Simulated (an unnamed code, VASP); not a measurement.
Two plane-wave programs on Si2B3

File INCAR:

```
SYSTEM = Si2B3
  ALGO = Normal
  EDIFF = 1E-7
  EDIFFG = -0.08
  ENCUT = 500
  GGA = PE
  GGA_COMPAT = .FALSE.
  IBRION = 2
  ISIF = 3
  ISMEAR = 0
  LASPH = .TRUE.
  LCHARG = .FALSE.
  LREAL = .FALSE.
  LWAVE = .FALSE.
  NELM = 120
  NELMIN = 4
  NSW = 36
  PREC = Accurate
  SIGMA = 0.2
```

KPOINTS

```
k-points
0
G
  4 4 4
  0 0 0
```

The input POSCAR:

```
Si2B3
1.0
    4.0342546100      0.0000000000      0.0000000000
    0.0000000000      4.0342546100      0.0000000000
    0.0000000000      0.0000000000      3.9343376600
Si B
2 3
Direct
    0.0000000000      0.5000000000      0.5000000000
    0.5000000000      0.0000000000      0.5000000000
    0.5000000000      0.5000000000      0.8457674500
    0.5000000000      0.5000000000      0.1542325500
    0.5000000000      0.5000000000      0.5000000000
```

Input for the unnamed code:

```yaml
crystal:
  lattice:
    - [4.03425461, 0.0, 0.0]
    - [0.0, 4.03425461, 0.0]
    - [0.0, 0.0, 3.93433766]
  atoms:
    - { symbol: Si, position: [0.0, 0.5, 0.5] }
    - { symbol: Si, position: [0.5, 0.0, 0.5] }
    - { symbol: B, position: [0.5, 0.5, 0.84576745] }
    - { symbol: B, position: [0.5, 0.5, 0.15423255] }
    - { symbol: B, position: [0.5, 0.5, 0.5] }
basis:
  ecutwfc: 420
kpoints:
  mp_grid: { grid: [4, 4, 4] }
hamiltonian:
  xc: pbe
scf:
  occupations: { method: gaussian, width: 0.2 }
  lower_state_search: "off"
output:
  forces: true
  stress: true
  eigenvalues: true
relax:
  adjacent_minimum: "off"
  f_tol: 0.08
  max_steps: 16
  cell: { stress_tol: 0.8 }
```

Alike in both runs: task relaxation of cell and atoms; functional PBE; k mesh 4 × 4 × 4; occupations gaussian, width 0.2 eV; no spin polarisation.

```csv
,VASP,unnamed code
version,VASP 6.6.1,unnamed code
potentials or method,"VASP PAW PBE potentials, release 64 (Si, B), cutoff 500 eV","scalar-relativistic, plane waves, PAW"
valence electrons in the cell,17,17
```

```csv
,VASP,unnamed code,unnamed code less VASP
"gap on the k mesh at the Fermi level, each at its own relaxed structure (eV)",none,none,-
relaxed volume (Å³/atom),18.14,17.93,-0.209
relaxed cell length with the largest relative difference (Å),4.405,4.387,-0.0181
```

A gap of «none» marks a metal or a gap that the smearing closes.

The k mesh is coarse, so the values compare programs but aren't converged. Noted on VASP's run: the volume moved by over 15 %.

How long it took:

- unnamed code: 20 s of wall time on 1 thread of an Intel Xeon at 2.5 GHz (Skylake/Cascade Lake), started by `dft run input.yaml --threads 1 --pin off --max-ram 2560MiB --backend cpu --events-out ev --progress --plain --runs-dir out`.

Each run was timed once on a host shared with other jobs, which can slow it. The unnamed code's time covers its whole relaxation, of 8 steps. The unnamed code was a development build.
